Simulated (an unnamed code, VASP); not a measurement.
# Two plane-wave programs on AgCl

```
Ag Cl
1.0
     1.87713   -5.57506    0.00000
     1.87713    5.57506    0.00000
     0.00000    0.00000    3.93707
Ag Cl
2 2
Direct
  0.39656 0.60344 0.75000
  0.60344 0.39656 0.25000
  0.86545 0.13455 0.25000
  0.13455 0.86545 0.75000
```

Change from the starting cell: volume scaled by 1.01, PAW files.

Alike in both runs: task electric field gradients; functional PBEsol; k mesh 9 × 9 × 8; occupations fermi-dirac, width 0.03 eV; no spin polarisation.

```csv
,VASP,unnamed code
version,VASP 6.6.1,unnamed code
potentials or method,"VASP PAW PBE potentials, release 64 (Ag, Cl)","PAW with the unnamed code's default frozen-core files, scalar-relativistic"
plane-wave cutoff (eV),520,420
valence electrons in the cell,36,52
```

The unnamed code gave:

- pressure (GPa): -3.3
- traceless stress, the component that is largest in VASP (GPa): 0.69
- rms of the force components (eV/Å): 0.015
- size of Vzz on the site where it differs most (V/Å²): 47.2

**Question.** What did VASP give for the same quantities?

**Answer.** Pressure (GPa): -3.4; traceless stress, the component that is largest in VASP (GPa): 0.71; rms of the force components (eV/Å): 0.016; size of Vzz on the site where it differs most (V/Å²): 50.3.

VASP's potentials were made for PBE, not for PBEsol. Atom by atom the forces differ by 0.001 eV/Å (rms over components). With one functional, cell and mesh, what is left measures potentials, basis and numerics. VASP's potentials hold 36 valence electrons a cell and the unnamed code's 52, so a difference there can come from the potentials and not from the codes.

Cost of the runs:

- unnamed code: 18 s of wall time on 1 thread of an Arm Neoverse V1, started by `dft run input.yaml --threads 1 --pin off --max-ram 6144MiB --backend cpu --events-out ev --progress --plain --runs-dir out`.

Each time is that of a single run on a host shared with other jobs, which can slow it. A time includes anything else that the run computed. The unnamed code was a development build. These times show the scale of the cost.
